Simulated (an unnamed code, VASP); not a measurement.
**BN: VASP beside the unnamed code**

Contents of INCAR:

```
SYSTEM = BN
PREC = Accurate
ENCUT = 910
EDIFF = 1E-6
ISMEAR = 0
SIGMA = 0.01
LREAL = .False.
LASPH = .True.
NELM = 120
ALGO = Normal
ISIF = 2
LWAVE = .False.
LCHARG = .False.
NBANDS = 16
GGA_COMPAT = .False.
```

Contents of KPOINTS:

```
regular mesh
0
Gamma
  9 9 6
  0 0 0
```

POSCAR

```
BN
1.0
    2.5226937191      0.0000000000      0.0000000000
   -1.2613468596      2.1847168467      0.0000000000
    0.0000000000      0.0000000000      4.1743273199
B N
2 2
Direct
    0.3333333333      0.6666666667     -0.0002034900
    0.6666666667      0.3333333333      0.4997965100
    0.3333333333      0.6666666667      0.3742034900
    0.6666666667      0.3333333333      0.8742034900
```

Input for the unnamed code:

```yaml
crystal:
  lattice:
    - [2.5226937191, 0.0, 0.0]
    - [-1.2613468596, 2.1847168467, 0.0]
    - [0.0, 0.0, 4.1743273199]
  atoms:
    - { symbol: B, position: [0.3333333333, 0.6666666667, -0.00020349] }
    - { symbol: B, position: [0.6666666667, 0.3333333333, 0.49979651] }
    - { symbol: "N", position: [0.3333333333, 0.6666666667, 0.37420349] }
    - { symbol: "N", position: [0.6666666667, 0.3333333333, 0.87420349] }
basis:
  ecutwfc: 420
kpoints:
  mp_grid: { grid: [9, 9, 6] }
  band_path:
    path:
      - [0.0, 0.0, 0.0]
      - [0.0, 0.0, 0.0]
      - [0.5, 0.0, 0.0]
      - [0.5, 0.0, 0.3993635537]
      - [0.3333333333, 0.3333333333, 0.0]
      - [0.0, 0.0, 0.5]
      - [0.0048179901, -0.0024089951, 0.0]
      - [-0.0048179901, 0.0024089951, 0.0]
      - [0.0, 0.0, 0.0079723779]
      - [0.0, 0.0, -0.0079723779]
      - [0.0048179901, -0.0024089951, 0.0]
      - [-0.0048179901, 0.0024089951, 0.0]
      - [0.0, 0.0, 0.0079723779]
      - [0.0, 0.0, -0.0079723779]
    npoints: 1
hamiltonian:
  xc: lda
  pseudopotentials: { kind: paw, paw: { folder: soft_1 } }
scf:
  occupations: { method: fixed }
  n_extra_bands: 6
output:
  forces: true
  stress: true
  eigenvalues: true
```

Alike in both runs: task single point; functional LDA; k mesh 9 × 9 × 6; no spin polarisation.

|  | VASP | unnamed code |
| --- | --- | --- |
| version | VASP 6.6.1 | unnamed code |
| potentials or method | VASP PAW LDA potentials, release 64 (B_h, N_h), cutoff 910 eV | scalar-relativistic, plane waves, PAW |
| occupations | gaussian, width 0.01 eV | fixed |
| valence electrons in the cell | 16 | 16 |

|  | VASP | unnamed code | unnamed code less VASP |
| --- | --- | --- | --- |
| gap on the k mesh at the Fermi level (eV) | 4.91 | 4.92 | +0.017 |
| least direct gap on the mesh (eV) | 8.28 | 8.29 | +0.002 |

LDA's correlation is that of Perdew and Zunger in VASP and of Perdew and Wang (1992) in the unnamed code.

Noted on VASP's run: the cutoff is short for stress, so the pressure is rough.

Run times:

|  | VASP | unnamed code |
| --- | --- | --- |
| wall time | not given | 0.95 s |
| run on | 1 core | 4 threads |
| processor | AMD EPYC 7R13 (Zen 3) | Intel Xeon Platinum 8375C (Ice Lake) |
| launch command | `mpirun -np 1 vasp_std > vasp.out` | `dft run input.yaml --threads 4 --pin off --max-ram 10240MiB --backend cpu --events-out ev --progress --plain --runs-dir out` |

Each time is that of a single run on a host shared with other jobs, which can slow it. A time includes anything else that the run computed. The unnamed code was a development build. These times show the scale of the cost.
